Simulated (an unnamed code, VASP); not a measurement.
# One calculation of Y, two programs

The input INCAR:

```
  PREC = Accurate
  ENCUT = 520
  EDIFF = 1E-6
  ISMEAR = 0
  SIGMA = 0.15
  LREAL = False
  LASPH = True
  NELM = 80
  ALGO = Normal
  ISIF = 2
  LWAVE = False
  LCHARG = True
  GGA = PS
  LELF = True
  LVHAR = True
  NBANDS = 12
```

File KPOINTS:

```
regular mesh
0
Gamma
  16 16 16
```

File POSCAR:

```
Y
1.0
    0.0000000000      2.6092500000      2.6092500000
    2.6092500000      0.0000000000      2.6092500000
    2.6092500000      2.6092500000      0.0000000000
Y
1
Direct
    0.0000000000      0.0000000000      0.0000000000
```

Input for the unnamed code:

```yaml
crystal:
  lattice:
    - [0.0, 2.60925, 2.60925]
    - [2.60925, 0.0, 2.60925]
    - [2.60925, 2.60925, 0.0]
  atoms:
    - { symbol: "Y", position: [0.0, 0.0, 0.0] }
basis:
  ecutwfc: 420
kpoints:
  mp_grid: { grid: [16, 16, 16] }
hamiltonian:
  xc: pbesol
scf:
  occupations: { method: gaussian, width: 0.15 }
output:
  forces: true
  stress: true
  eigenvalues: true
```

Change from the starting cell: strain +0.050 along x and y, +0.050 along z, atoms carried along.

Alike in both runs: task single point; functional PBEsol; k mesh 16 × 16 × 16; occupations gaussian, width 0.15 eV; no spin polarisation.

|  | VASP | unnamed code |
| --- | --- | --- |
| version | VASP 6.6.1 | unnamed code |
| potentials or method | VASP PAW PBE potentials, release 64 (Y_sv) | scalar-relativistic, plane waves, PAW |
| plane-wave cutoff (eV) | 520 | 420 |
| valence electrons in the cell | 11 | 11 |

```tsv
	VASP	unnamed code	unnamed code less VASP
gap on the k mesh at the Fermi level (eV)	none	none	-
pressure (GPa)	-4.8	-4.7	+0.11
```

VASP's potentials were made for PBE, not for PBEsol. A gap of «none» marks a metal or a gap that the smearing closes. With one functional, cell and mesh, what is left measures potentials, basis and numerics.

Run times:

- unnamed code: 3 s of wall time on 1 thread of an Arm Neoverse V1, started by `dft run input.yaml --threads 1 --pin off --max-ram 2560MiB --backend cpu --events-out ev --progress --plain --runs-dir out`.

Each time is that of a single run on a shared host, so it is rough. A time includes anything else that the run computed. The unnamed code was a development build.
